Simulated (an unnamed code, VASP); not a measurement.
## One calculation of Os, two programs

INCAR

```
PREC = Accurate
ENCUT = 560
EDIFF = 1E-7
ISMEAR = -1
SIGMA = 0.1
LREAL = False
LASPH = True
NELM = 120
ALGO = Normal
ISIF = 3
LWAVE = False
LCHARG = False
GGA = B5
ALDAX = 1.0
AGGAX = 1.0
AGGAC = 1.0
ALDAC = 0.0
IBRION = 2
NSW = 80
EDIFFG = -0.01
GGA_COMPAT = False
NELMIN = 4
```

KPOINTS

```
Automatic mesh
0
Gamma
  13 13 13
```

Contents of POSCAR:

```
Os
1.0
    2.4722656457      0.0000000000      0.0000000000
    0.0000000000      2.4722656457      0.0000000000
    0.0000000000      0.0000000000      2.4722656457
Os
1
Direct
    0.0000000000      0.0000000000      0.0000000000
```

Input for the unnamed code:

```yaml
crystal:
  lattice:
    - [2.4722656457, 0.0, 0.0]
    - [0.0, 2.4722656457, 0.0]
    - [0.0, 0.0, 2.4722656457]
  atoms:
    - { symbol: Os, position: [0.0, 0.0, 0.0] }
hamiltonian:
  xc: blyp
  pseudopotentials:
    kind: paw
    paw:
      Os: "pseudopotentials/Os.paw"
basis:
  ecutwfc: 420
  fft_grid_basis: typed
kpoints:
  mp_grid: { grid: [13, 13, 13], shift: [0, 0, 0] }
magnetization:
  spin_polarized: false
scf:
  occupations: { method: fermi_dirac, width: 0.1 }
relax:
  max_steps: 60
  f_tol: 0.01
  cell: {}
```

Alike in both runs: task relaxation of cell and atoms; functional BLYP; k mesh 13 × 13 × 13; occupations fermi-dirac, width 0.1 eV; no spin polarisation.

```csv
,VASP,unnamed code
version,VASP 6.6.1,unnamed code
potentials or method,"VASP PAW PBE potentials, release 64 (Os_sv_GW), cutoff 560 eV","plane waves (420 eV) with PAW, scalar-relativistic"
valence electrons in the cell,16,16
```

|  | VASP | unnamed code | unnamed code less VASP |
| --- | --- | --- | --- |
| relaxed volume (Å³/atom) | 17.45 | 17.53 | +0.074 |
| relaxed length of the cell vector where the two differ most in proportion (Å) | 2.594 | 2.598 | +0.0037 |

VASP's potentials were made for PBE, not for BLYP.

Spin-orbit coupling is off throughout. Noted on VASP's run: the volume moved by over 15 %.

Run times:

|  | unnamed code | VASP |
| --- | --- | --- |
| wall time | 2.8 s | not given |
| run on | 2 threads | 1 core |
| processor | Intel Xeon Platinum 8488C (Sapphire Rapids) | Intel Xeon 6975P-C (Granite Rapids) |
| launch command | `dft run input.yaml --threads 2 --pin off --max-ram 5120MiB --backend cpu --events-out ev --progress --plain --runs-dir out` | `mpirun -np 1 vasp_std > vasp.out` |

Each run was timed once on a host shared with other jobs, which can slow it. The unnamed code's time covers its whole relaxation, of 7 steps. The unnamed code was a development build.
